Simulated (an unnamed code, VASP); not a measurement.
## One calculation of HfTiTe2S2, two programs

Contents of INCAR:

```
SYSTEM = HfTiTe2S2
ALGO     = Normal         ! electronic algorithm
DIPOL    = 0.5 0.5 0.406
EDIFF    = 1E-6           ! SCF threshold, eV
ENCUT    = 400            ! plane-wave cutoff, eV
GGA      = PE             ! functional
GGA_COMPAT= .False.      
IDIPOL   = 3            
ISIF     = 2              ! what is computed and relaxed
ISMEAR   = 0              ! smearing method
IVDW     = 12             ! dispersion correction
LASPH    = .True.         ! aspherical terms in the spheres
LCHARG   = .False.        ! write CHGCAR
LDIPOL   = .True.       
LREAL    = .False.        ! projectors in reciprocal space
LWAVE    = .False.        ! write WAVECAR
NBANDS   = 32             ! bands
NELM     = 120            ! most SCF steps
NELMDL   = -8           
PREC     = Accurate       ! precision mode
SIGMA    = 0.05           ! smearing width, eV
```

Contents of KPOINTS:

```
k-points
0
Gamma
  9 9 1
  0 0 0
```

Contents of POSCAR:

```
HfTiTe2S2
1.0
    3.6527202394      0.0000000000      0.0000000000
   -1.8263601197      3.1633485202      0.0000000000
    0.0000000000      0.0000000000     23.9947258094
Ti Te Hf S
1 2 1 2
Direct
    0.0000000000      0.0000000000      0.2622203782
    0.3333333333      0.6666666667      0.3368995427
    0.3333333333      0.6666666667      0.1875412137
    0.3333333333      0.6666666667      0.5492569111
    0.6666666667      1.3333333333      0.6099142756
    1.0000000000      1.0000000000      0.4885995467
```

Input for the unnamed code:

```yaml
crystal:
  lattice:
    - [3.6527202394, 0.0, 0.0]
    - [-1.8263601197, 3.1633485202, 0.0]
    - [0.0, 0.0, 23.9947258094]
  atoms:
    - { symbol: Ti, position: [0.0, 0.0, 0.2622203782] }
    - { symbol: Te, position: [0.3333333333, 0.6666666667, 0.3368995427] }
    - { symbol: Te, position: [0.3333333333, 0.6666666667, 0.1875412137] }
    - { symbol: Hf, position: [0.3333333333, 0.6666666667, 0.5492569111] }
    - { symbol: S, position: [0.6666666667, 1.3333333333, 0.6099142756] }
    - { symbol: S, position: [1.0, 1.0, 0.4885995467] }
basis:
  ecutwfc: 420
kpoints:
  mp_grid: { grid: [9, 9, 1] }
hamiltonian:
  xc: pbe
  dispersion: d3bj
scf:
  occupations: { method: gaussian, width: 0.05 }
output:
  forces: true
  eigenvalues: true
efield:
  axis: 3
  dipole_correction: true
  ramp_width: 0.04
```

Alike in both runs: task single point; functional PBE; dispersion D3(BJ); k mesh 9 × 9 × 1; occupations gaussian, width 0.05 eV; no spin polarisation.

```csv
,VASP,unnamed code
version,VASP 6.6.1,unnamed code
potentials or method,"VASP PAW PBE potentials, release 64 (Ti_sv, Te, Hf_pv, S), cutoff 400 eV","scalar-relativistic, plane waves, PAW"
valence electrons in the cell,46,82
```

|  | VASP | unnamed code | unnamed code less VASP |
| --- | --- | --- | --- |
| gap on the k mesh at the Fermi level (eV) | none | none | - |
| rms of the force components (eV/Å) | 0.097 | 0.079 | -0.0181 |

Atom by atom the forces differ by 0.022 eV/Å (rms over components). A gap of «none» marks a metal or a gap that the smearing closes. VASP's potentials hold 46 valence electrons a cell and the unnamed code's 82, so a difference there can come from the potentials and not from the codes.

Neither program's run includes spin-orbit coupling.

Time and hardware:

|  | unnamed code | VASP |
| --- | --- | --- |
| wall time | 14 s | not given |
| run on | 1 thread | 1 core |
| processor | Arm Neoverse V2 | Intel Xeon 8259CL |
| launch command | `dft run input.yaml --threads 1 --pin off --max-ram 3072MiB --backend cpu --events-out ev --progress --plain --runs-dir out` | `mpirun -np 1 vasp_std > vasp.out` |

Each run was timed once on a shared host, so it is rough. A time includes anything else that the run computed. The unnamed code was a development build. These times show the scale of the cost.
